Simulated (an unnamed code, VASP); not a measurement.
**Na4Os: VASP beside the unnamed code**

INCAR

```
SYSTEM = Na4Os
ALGO     = Normal         ! electronic algorithm
EDIFF    = 1E-7           ! SCF threshold, eV
EDIFFG   = -0.04          ! ionic threshold
ENCUT    = 600            ! plane-wave cutoff, eV
GGA      = PE             ! functional
GGA_COMPAT= .False.      
IBRION   = 2              ! ionic algorithm
ISIF     = 3              ! what is computed and relaxed
ISMEAR   = 0              ! smearing method
LASPH    = .True.         ! aspherical terms in the spheres
LCHARG   = .False.        ! write CHGCAR
LREAL    = .False.        ! projectors in reciprocal space
LWAVE    = .False.        ! write WAVECAR
NELM     = 120            ! most SCF steps
NELMIN   = 4            
NSW      = 90             ! ionic steps
PREC     = Accurate       ! precision mode
SIGMA    = 0.1            ! smearing width, eV
```

The input KPOINTS:

```
k-points
0
Gamma
  4 4 4
  0 0 0
```

File POSCAR:

```
Na4Os
1.0
    4.7274055300      0.0000000000      0.0000000000
    0.0000000000      4.7274055300      0.0000000000
    0.0000000000      0.0000000000      4.7274055300
Na Os
4 1
Direct
    0.2500000000      0.2500000000      0.2500000000
    0.7500000000      0.7500000000      0.2500000000
    0.2500000000      0.7500000000      0.7500000000
    0.7500000000      0.2500000000      0.7500000000
    0.0000000000      0.0000000000      0.0000000000
```

Input for the unnamed code:

```yaml
crystal:
  lattice:
    - [4.72740553, 0.0, 0.0]
    - [0.0, 4.72740553, 0.0]
    - [0.0, 0.0, 4.72740553]
  atoms:
    - { symbol: Na, position: [0.25, 0.25, 0.25] }
    - { symbol: Na, position: [0.75, 0.75, 0.25] }
    - { symbol: Na, position: [0.25, 0.75, 0.75] }
    - { symbol: Na, position: [0.75, 0.25, 0.75] }
    - { symbol: Os, position: [0.0, 0.0, 0.0] }
basis:
  ecutwfc: 420
kpoints:
  mp_grid: { grid: [4, 4, 4] }
hamiltonian:
  xc: pbe
scf:
  occupations: { method: gaussian, width: 0.1 }
  lower_state_search: "off"
output:
  forces: true
  stress: true
  eigenvalues: true
relax:
  adjacent_minimum: "off"
  f_tol: 0.04
  max_steps: 70
  cell: { stress_tol: 0.4 }
```

Change from the starting cell: species swapped into the SnI4 type (P-43m, No. 215).

Alike in both runs: task relaxation of cell and atoms; functional PBE; k mesh 4 × 4 × 4; occupations gaussian, width 0.1 eV; no spin polarisation.

|  | VASP | unnamed code |
| --- | --- | --- |
| version | VASP 6.6.1 | unnamed code |
| potentials or method | VASP PAW PBE potentials, release 64 (Na_pv, Os), cutoff 600 eV | scalar-relativistic, plane waves, PAW |
| valence electrons in the cell | 36 | 52 |

```tsv
	VASP	unnamed code	unnamed code less VASP
gap on the k mesh at the Fermi level, each at its own relaxed structure (eV)	none	none	-
relaxed volume (Å³/atom)	33.59	34.14	+0.548
relaxed cell length with the largest relative difference (Å)	5.517	5.547	+0.0298
```

A gap of «none» marks a metal or a gap that the smearing closes. VASP's potentials hold 36 valence electrons a cell and the unnamed code's 52, so a difference there can come from the potentials and not from the codes.

Spin-orbit coupling is off throughout. Noted on VASP's run: the volume moved by over 15 %.

Cost of the runs:

- unnamed code: 25 s of wall time on 1 thread of an Arm Neoverse V2, started by `dft run input.yaml --threads 1 --pin off --max-ram 2048MiB --backend cpu --events-out ev --progress --plain --runs-dir out`.

Each time is that of a single run on a host shared with other jobs, which can slow it. The unnamed code's time covers its whole relaxation, of 9 steps. The unnamed code was a development build. These times show the scale of the cost.
